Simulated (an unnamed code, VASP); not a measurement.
**Hf2NO: VASP beside the unnamed code**

```xyz
4
Lattice="1.5891 0.9175 5.4831 -1.5891 0.9175 5.4831 0.0000 -1.8350 5.4831" Properties=species:S:1:pos:R:3 pbc="T T T"
Hf    0.0000    0.0000    4.2147
Hf    0.0000    0.0000   12.2345
N     0.0000    0.0000    0.0000
O     0.0000    0.0000    8.2246
```

Change from the starting cell: species swapped into the KPrO2 type (R-3m, No. 166).

Alike in both runs: functional PBE; k mesh 6 × 6 × 6; occupations gaussian, width 0.1 eV; no spin polarisation.

The unnamed code relaxed the structure, and its values are those at the end. VASP's run is a single point on that final structure, the one shown.

|  | VASP | unnamed code |
| --- | --- | --- |
| version | VASP 6.6.1 | unnamed code |
| potentials or method | VASP PAW PBE potentials, release 64 (Hf_pv, N, O) | scalar-relativistic, plane waves, PAW |
| plane-wave cutoff (eV) | 520 | 420 |
| valence electrons in the cell | 31 | 63 |

The unnamed code gave:

| Item | Value |
| --- | --- |
| gap on the k mesh at the Fermi level (eV) | none |
| pressure (GPa) | -0.1 |
| rms of the force components (eV/Å) | 0.006 |

Which values does VASP return?

gap on the k mesh at the Fermi level (eV): none; pressure (GPa): -2.7; rms of the force components (eV/Å): 0.009.

A gap of «none» marks a metal or a gap that the smearing closes. VASP's potentials hold 31 valence electrons a cell and the unnamed code's 63, so a difference there can come from the potentials and not from the codes.

The k mesh is coarse, so the values compare programs but aren't converged. Spin-orbit coupling is off throughout.

Run times:

- unnamed code: 34 s of wall time on 1 thread of an Intel Xeon Platinum 8259CL (Skylake/Cascade Lake), started by `dft run input.yaml --threads 1 --pin off --max-ram 2560MiB --backend cpu --events-out ev --progress --plain --runs-dir out`.

Each run was timed once on a host shared with other jobs, which can slow it. The unnamed code's time covers its whole relaxation, of 8 steps. The unnamed code was a development build.
